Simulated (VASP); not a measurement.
# ZnSe in VASP: further runs

The runs below take ZnSe through single point, with PBE, r2SCAN.

Everything below comes from runs of VASP 6.6.1. Logs are shortened: lines on timing, memory, paths and dates and some standing lists are left out, and cuts for length are marked.

### Step 1. The cell of the first run

It takes space group F-43m (No. 216, cubic). The conventional cell has a = 5.382 Å, b = 5.382 Å, c = 5.382 Å, α = 90.00°, β = 90.00°, γ = 90.00°. Within 3.1 Å of Zn (site symmetry -43m) lie 4 Se at 2.33 Å. Within 3.1 Å of Se (site symmetry -43m) lie 4 Zn at 2.33 Å.

### Step 2. Single point, PBE (strain -5.0%)

The input, INCAR:

```
SYSTEM = ZnSe
PREC = Accurate
ENCUT = 520
EDIFF = 1E-6
ISMEAR = 0
SIGMA = 0.01
LREAL = .False.
LASPH = .True.
NELM = 100
ALGO = Normal
ISIF = 2
LWAVE = .False.
LCHARG = .False.
GGA = PE
NBANDS = 16
```

The input, KPOINTS:

```
Automatic mesh
0
Gamma
  4 4 4
  0 0 0
```

The input, POSCAR:

```
ZnSe
1.0
    0.0000000000      2.6907996506      2.6907996506
    2.6907996506      0.0000000000      2.6907996506
    2.6907996506      2.6907996506      0.0000000000
Zn Se
1 1
Direct
    0.0000000000      0.0000000000      0.0000000000
    0.2500000000      0.2500000000      0.2500000000
```

Potentials or basis: VASP PAW PBE potentials, release 64 (Zn, Se).

Run with:

```sh
cat potpaw_PBE.64/Zn/POTCAR potpaw_PBE.64/Se/POTCAR > POTCAR
mpirun -np 1 vasp_std > vasp.out
```

OUTCAR:

```text
SYSTEM = ZnSe
   PREC = Accurate
   ENCUT = 520
   EDIFF = 1E-6
   ISMEAR = 0
   LREAL = .False.
   LASPH = .True.
   NELM = 100
   ISIF = 2
   GGA = PE

 ion  position               nearest neighbor table
   1  0.000  0.000  0.000-   2 2.33   2 2.33   2 2.33   2 2.33
   2  0.250  0.250  0.250-   1 2.33   1 2.33   1 2.33   1 2.33

  LATTYP: Found a face centered cubic cell.
 ALAT       =     5.3815993012

  Lattice vectors:

 A1 = (   0.0000000000,   2.6907996506,   2.6907996506)
 A2 = (   2.6907996506,   0.0000000000,   2.6907996506)
 A3 = (   2.6907996506,   2.6907996506,   0.0000000000)

Analysis of symmetry for initial positions (statically):
=====================================================================
 Subroutine PRICEL returns:
 Original cell was already a primitive cell.

 Routine SETGRP: Setting up the symmetry group for a
 face centered cubic supercell.

 Subroutine GETGRP returns: Found 24 space group operations
 (whereof 24 operations were pure point group operations)
 out of a pool of 48 trial point group operations.

The static configuration has the point symmetry T_d .

Analysis of symmetry for dynamics (positions and initial velocities):
=====================================================================
 Subroutine PRICEL returns:
 Original cell was already a primitive cell.

 Routine SETGRP: Setting up the symmetry group for a
 face centered cubic supercell.

 Subroutine GETGRP returns: Found 24 space group operations
 (whereof 24 operations were pure point group operations)
 out of a pool of 48 trial point group operations.

The dynamic configuration has the point symmetry T_d .

 Subroutine INISYM returns: Found 24 space group operations
 (whereof 24 operations are pure point group operations),
 and found     1 'primitive' translations

----------------------------------------------------------------------------------------

                                     Primitive cell

  volume of cell :      38.9649

  direct lattice vectors                    reciprocal lattice vectors
     0.000000000  2.690799651  2.690799651    -0.185818368  0.185818368  0.185818368
     2.690799651  0.000000000  2.690799651     0.185818368 -0.185818368  0.185818368
     2.690799651  2.690799651  0.000000000     0.185818368  0.185818368 -0.185818368

  length of vectors
     3.805365360  3.805365360  3.805365360     0.321846855  0.321846855  0.321846855

[... 62 lines left out ...]
   NELM   =    100;   NELMIN=  2; NELMDL= -5     # of ELM steps
   EDIFF  = 0.1E-05   stopping-criterion for ELM
   LREAL  =      F    real-space projection
   EDIFFG = 0.1E-04   stopping-criterion for IOM
   NSW    =      0    number of steps for IOM
   IBRION =     -1    ionic relax: 0-MD 1-quasi-New 2-CG
   NFREE  =      0    steps in history (QN), initial steepest desc. (CG)
   ISIF   =      2    stress and relaxation
   ISYM   =      2    0-nonsym 1-usesym 2-fastsym
   POTIM  = 0.5000    time-step for ionic-motion
   TEBEG  =    0.0;   TEEND  =   0.0 temperature during run
   PSTRESS=    0.0 pullay stress
   NELECT =      18.0000    total number of electrons
   NUPDOWN=      -1.0000    fix difference up-down
   EMIN   =  10.00;   EMAX   =-10.00  energy-range for DOS
   EFERMI =   0.00;   METHOD = LEGACY
   ISMEAR =     0;   SIGMA  =   0.01  broadening in eV -4-tet -1-fermi 0-gaus
   EFERMI_NEDOS =   21; number of points for ismear=-14 and -15
   IALGO  =     38    algorithm
   IMIX   =      4    mixing-type and parameters
     AMIX     =   0.40;   BMIX     =  1.00
     AMIX_MAG =   1.60;   BMIX_MAG =  1.00
  volume/ion in A,a.u.               =      19.48       131.47
  Fermi-wavevector in a.u.,A,eV,Ry     =   1.265535  2.391515 21.790817  1.601580
  Thomas-Fermi vector in A             =   2.398783
   LORBIT       =      0    0 simple, 1 ext, 2 COOP (PROOUT), +10 PAW based schemes
   GGA     = PE    functional components
   LHFCALC =     F    Hartree Fock is set to
   AEXX    =    0.0000 exact exchange contribution
   IVDW    =     0    specifies the selected vdW correction
   LEPSILON=     F    determine dielectric tensor
   LRPA    =     F    only Hartree local field effects (RPA)
 non-spin polarized calculation
 Gauss-broadening in eV      SIGMA  =   0.01
  energy-cutoff  :      520.00
  volume of cell :       38.96
 maximum number of plane-waves:      1067
   NGX = 15   NGY = 15   NGZ = 15

 number of electron      18.0000009 magnetization

 Free energy of the ion-electron system (eV)
  ---------------------------------------------------
  ext. energy  EPLUGINS =         0.00000000
  ---------------------------------------------------
  free energy    TOTEN  =        -5.57954935 eV

  energy without entropy =       -5.57954935  energy(sigma->0) =       -5.57954935

 E-fermi :   3.1871     XC(G=0): -10.0354

 val. band max:        3.1135975629   @ k =   0.0000   0.0000   0.0000
 cond. band min:       5.0602020150   @ k =   0.0000   0.0000   0.0000
 fundamental gap:      1.9466044521
 Fermi energy:         3.1870621170

 k-point     1 :       0.0000    0.0000    0.0000
  band No.  band energies     occupation
      1     -11.2756      2.00000
      2      -4.1590      2.00000
      3      -4.1590      2.00000
      4      -4.1590      2.00000
      5      -3.6360      2.00000
      6      -3.6360      2.00000
[... 129 lines left out ...]
      3      -3.8608      2.00000
      4      -3.7184      2.00000
      5      -3.6762      2.00000
      6      -3.1886      2.00000
[... 8 lines left out ...]
     15      17.7388      0.00000
     16      18.0938      0.00000

------------------------ aborting loop because EDIFF is reached ----------------------------------------

  FORCE on cell =-STRESS in cart. coord.  units (eV):
  Direction    XX          YY          ZZ          XY          YZ          ZX
  --------------------------------------------------------------------------------------
  -------------------------------------------------------------------------------------
  Total        4.2593640      4.2593640      4.2593640     -0.0000000      0.0000000     -0.0000000
  in kB      175.1383496    175.1383496    175.1383496     -0.0000000      0.0000000     -0.0000000
  external PRESSURE =     175.1383496 kB  Pullay stress =       0.0000000 kB

 VOLUME and BASIS-vectors are now :
 -----------------------------------------------------------------------------
  energy-cutoff  :      520.00
  volume of cell :       38.96
      direct lattice vectors                 reciprocal lattice vectors
     0.000000000  2.690799651  2.690799651    -0.185818368  0.185818368  0.185818368
     2.690799651  0.000000000  2.690799651     0.185818368 -0.185818368  0.185818368
     2.690799651  2.690799651  0.000000000     0.185818368  0.185818368 -0.185818368

 POSITION                                       TOTAL-FORCE (eV/Angst)
 -----------------------------------------------------------------------------------
      0.00000      0.00000      0.00000         0.000000      0.000000      0.000000
      1.34540      1.34540      1.34540        -0.000000     -0.000000     -0.000000
 -----------------------------------------------------------------------------------
    total drift:                                0.000002      0.000002      0.000002

  FREE ENERGIE OF THE ION-ELECTRON SYSTEM (eV)
  ---------------------------------------------------
  free  energy   TOTEN  =        -5.5795493487 eV

  energy  without entropy=       -5.5795493487  energy(sigma->0) =       -5.57954935
```

OSZICAR:

```text
N       E                     dE             d eps       ncg     rms          rms(c)
DAV:   1     0.903463496516E+02    0.90346E+02   -0.88152E+03   256   0.136E+03
DAV:   2    -0.718163704007E+00   -0.91065E+02   -0.85401E+02   296   0.265E+02
DAV:   3    -0.586488233441E+01   -0.51467E+01   -0.51331E+01   328   0.616E+01
DAV:   4    -0.589816012421E+01   -0.33278E-01   -0.33276E-01   320   0.521E+00
DAV:   5    -0.589830540708E+01   -0.14528E-03   -0.14528E-03   320   0.311E-01    0.647E+00
DAV:   6    -0.560636827061E+01    0.29194E+00   -0.56894E-01   344   0.265E+01    0.478E+00
DAV:   7    -0.557955125653E+01    0.26817E-01   -0.20235E-01   280   0.417E+00    0.197E+00
DAV:   8    -0.557930028657E+01    0.25097E-03   -0.61141E-03   376   0.109E+00    0.529E-01
DAV:   9    -0.557944434442E+01   -0.14406E-03   -0.14774E-03   272   0.309E-01    0.646E-02
DAV:  10    -0.557955840829E+01   -0.11406E-03   -0.29863E-04   336   0.173E-01    0.340E-02
DAV:  11    -0.557954856317E+01    0.98451E-05   -0.58838E-05   296   0.837E-02    0.102E-02
DAV:  12    -0.557954934873E+01   -0.78556E-06   -0.72617E-06   336   0.189E-02
   1 F= -.55795493E+01 E0= -.55795493E+01  d E =-.962040E-27
```

Run time: 4.1 s. Hardware: 1 thread of AMD EPYC 9R45 (Zen 5), shared host; peak memory 0.12 GiB.

Results:

* Free energy: -5.5795 eV
* Pressure: 17.5 GPa
* Band gap on the k mesh: 1.95 eV, direct

Levels at points of the mesh, in eV from the valence-band top:
| k point | band 6 | band 7 | band 8 | band 9 | band 10 | band 11 | band 12 | band 13 |
| --- | --- | --- | --- | --- | --- | --- | --- | --- |
| (0.00, 0.00, 0.00) | -6.75 | 0.00 | 0.00 | 0.00 | 1.95 | 5.68 | 5.68 | 5.68 |
| (0.50, 0.00, 0.00) | -6.54 | -6.33 | -1.13 | -1.13 | 2.79 | 6.28 | 6.28 | 8.87 |
| (0.50, 0.50, 0.00) | -6.51 | -5.48 | -2.81 | -2.81 | 2.56 | 3.35 | 12.00 | 12.33 |

Caveat: the k points lie up to 0.51 Å⁻¹ apart; the cell differs from its parent crystal (strain -5.0%).

### Step 3. Single point, PBE (shear xy strain +5.0%)

The input, INCAR:

```
SYSTEM = ZnSe
  ALGO = Normal
  EDIFF = 1E-6
  ENCUT = 520
  GGA = PE
  ISIF = 2
  ISMEAR = 0
  LASPH = .TRUE.
  LCHARG = .FALSE.
  LREAL = .FALSE.
  LWAVE = .FALSE.
  NBANDS = 16
  NELM = 80
  PREC = Accurate
  SIGMA = 0.01
```

The input, KPOINTS:

```
k-points
0
G
  4 4 4
  0 0 0
```

The input, POSCAR:

```
ZnSe
1.0
    0.0708105171      2.8324206848      2.8324206848
    2.8324206848      0.0708105171      2.8324206848
    2.9032312020      2.9032312020      0.0000000001
Zn Se
1 1
Direct
    0.0042277388      0.0042277388     -0.0042277388
    0.2457722612      0.2457722612      0.2542277388
```

Potentials or basis: VASP PAW PBE potentials, release 64 (Zn, Se).

Run with:

```sh
cat potpaw_PBE.64/Zn/POTCAR potpaw_PBE.64/Se/POTCAR > POTCAR
mpirun -np 1 vasp_std > vasp.out
```

Wall time 8.5 s (1 thread of AMD EPYC 9R45 (Zen 5), shared host); peak memory 0.14 GiB.

Results (log left out):

| Quantity | Value |
| --- | --- |
| Free energy | -5.9379 eV |
| Pressure | 2.8 GPa |
| Largest force | 0.017 eV/Å |
| Band gap on the k mesh | 1.11 eV, direct |

Forces on the atoms (eV/Å):
```
Zn   0.000  0.000  0.017
Se   0.000  0.000 -0.017
```

Stress tensor (GPa, compression positive):
```
 2.85 -1.98  0.00
-1.98  2.85  0.00
 0.00  0.00  2.78
```

Levels at points of the mesh, in eV from the valence-band top:
| k point | band 7 | band 8 | band 9 | band 10 | band 11 | band 12 |
| --- | --- | --- | --- | --- | --- | --- |
| (0.00, 0.00, 0.00) | -0.29 | -0.17 | 0.00 | 1.11 | 5.34 | 5.67 |
| (0.50, 0.00, 0.00) | -5.35 | -1.18 | -1.04 | 2.19 | 6.03 | 6.13 |
| (0.50, 0.50, 0.00) | -4.93 | -2.60 | -2.08 | 2.59 | 3.52 | 10.60 |
| (0.00, 0.00, 0.50) | -5.45 | -1.02 | -0.84 | 2.56 | 6.28 | 6.42 |
| (0.50, 0.00, 0.50) | -4.92 | -2.34 | -2.34 | 2.80 | 3.29 | 10.28 |

Caveat: the k points lie up to 0.49 Å⁻¹ apart; the cell differs from its parent crystal (shear xy strain +5.0%).

### Step 4. Single point, PBE (strain -5.0%)

The input, INCAR:

```
SYSTEM = ZnSe
PREC = Accurate
ENCUT = 520
EDIFF = 1E-6
ISMEAR = -1
SIGMA = 0.02
LREAL = .FALSE.
LASPH = .TRUE.
NELM = 100
ALGO = Normal
ISIF = 2
LWAVE = .FALSE.
LCHARG = .FALSE.
GGA = PE
NBANDS = 16
```

The input, KPOINTS:

```
Automatic mesh
0
G
  8 8 8
  0 0 0
```

The input, POSCAR:

```
ZnSe
1.0
    0.0000000000      2.6907996506      2.6907996506
    2.6907996506      0.0000000000      2.6907996506
    2.6907996506      2.6907996506      0.0000000000
Zn Se
1 1
Direct
    0.0000000000      0.0000000000      0.0000000000
    0.2500000000      0.2500000000      0.2500000000
```

Run with:

```sh
cat potpaw_PBE.64/Zn/POTCAR potpaw_PBE.64/Se/POTCAR > POTCAR
mpirun -np 1 vasp_std > vasp.out
```

It took 9.8 s on 1 thread of AMD EPYC 9R45 (Zen 5), shared host; peak memory 0.13 GiB.

Results (log left out):

```yaml
Free_energy: -5.6644 eV
Pressure: 16.9 GPa
Band_gap_on_the_k_mesh: 1.96 eV, direct
```

Levels at points of the mesh, in eV from the valence-band top:
```
           k point  band 5  band 6  band 7  band 8  band 9  band 10  band 11  band 12  band 13  band 14
(0.00, 0.00, 0.00)   -6.72   -6.72    0.00    0.00    0.00     1.96     5.70     5.70     5.70    10.52
(0.50, 0.00, 0.00)   -6.69   -6.51   -6.32   -1.12   -1.12     2.80     6.30     6.30     8.88    11.85
(0.50, 0.50, 0.00)   -6.65   -6.48   -5.46   -2.81   -2.81     2.58     3.36    12.00    12.35    12.35
```

Caveat: the cell differs from its parent crystal (strain -5.0%).

### Step 5. Single point, r2SCAN (strain -5.0%)

POSCAR is that of step 4.

The input, INCAR.step1:

```
  PREC = Accurate
  ENCUT = 520
  ISMEAR = 0
  SIGMA = 0.01
  LREAL = False
  LASPH = True
  NELM = 100
  NBANDS = 16
  GGA = PE
  ALGO = Normal
  EDIFF = 1E-4
  LWAVE = True
  LCHARG = False
```

The input, INCAR.step2:

```
  PREC = Accurate
  ENCUT = 520
  EDIFF = 1E-6
  ISMEAR = 0
  SIGMA = 0.01
  LREAL = False
  LASPH = True
  NELM = 100
  ALGO = Normal
  ISIF = 2
  LWAVE = False
  LCHARG = False
  METAGGA = R2SCAN
  LMIXTAU = True
  NBANDS = 16
  ISTART = 1
```

The input, KPOINTS:

```
regular mesh
0
Gamma
  8 8 8
```

Run with:

```sh
cat potpaw_PBE.64/Zn/POTCAR potpaw_PBE.64/Se/POTCAR > POTCAR
cp INCAR.step1 INCAR
mpirun -np 1 vasp_std > vasp.out
cp INCAR.step2 INCAR
mpirun -np 1 vasp_std > vasp.out
```

Run time: 47 s. Hardware: 1 thread of AMD EPYC 9R45 (Zen 5), shared host; peak memory 0.14 GiB.

The run converged. Its results:

```yaml
Free_energy: -24.6547 eV
Pressure: 14.4 GPa
Band_gap_on_the_k_mesh: 2.58 eV, direct
```

Levels at points of the mesh, in eV from the valence-band top:
```tsv
k point	band 6	band 7	band 8	band 9	band 10	band 11	band 12	band 13
(0.00, 0.00, 0.00)	-6.82	0.00	0.00	0.00	2.58	6.20	6.21	6.21
(0.50, 0.00, 0.00)	-6.61	-6.43	-1.14	-1.14	3.33	6.77	6.77	9.43
(0.50, 0.50, 0.00)	-6.58	-5.52	-2.87	-2.87	2.94	3.78	12.87	13.21
```

Caveat: the cell differs from its parent crystal (strain -5.0%); the PAW data sets were made with another functional, which shifts forces and pressure a little.

### Step 6. Overview

| level | cell | k mesh | smearing | gap on the mesh (eV) | pressure (GPa) |
| --- | --- | --- | --- | --- | --- |
| PBE | a = 3.805 Å, angles 60.0°, 2 atoms | 4 × 4 × 4 | gaussian 0.01 eV | 1.95 | 17.5 |
| PBE | a = 4.006, b = 4.006, c = 4.106 Å, angles 59.2, 59.2, 58.3°, 2 atoms | 4 × 4 × 4 | gaussian 0.01 eV | 1.11 | 2.8 |
| PBE | a = 3.805 Å, angles 60.0°, 2 atoms | 8 × 8 × 8 | fermi-dirac 0.02 eV | 1.96 | 16.9 |
| r2SCAN | a = 3.805 Å, angles 60.0°, 2 atoms | 8 × 8 × 8 | gaussian 0.01 eV | 2.58 | 14.4 |

Alike in all rows: task single point; potentials or basis VASP PAW PBE potentials, release 64 (Zn, Se); no spin polarisation; cutoff (eV) 520.

Caveats: some runs use coarse meshes; the PAW data sets were made with another functional, which shifts forces and pressure a little (some runs).

Total energies depend on the potentials used, so only differences within one code and one set of settings carry meaning.
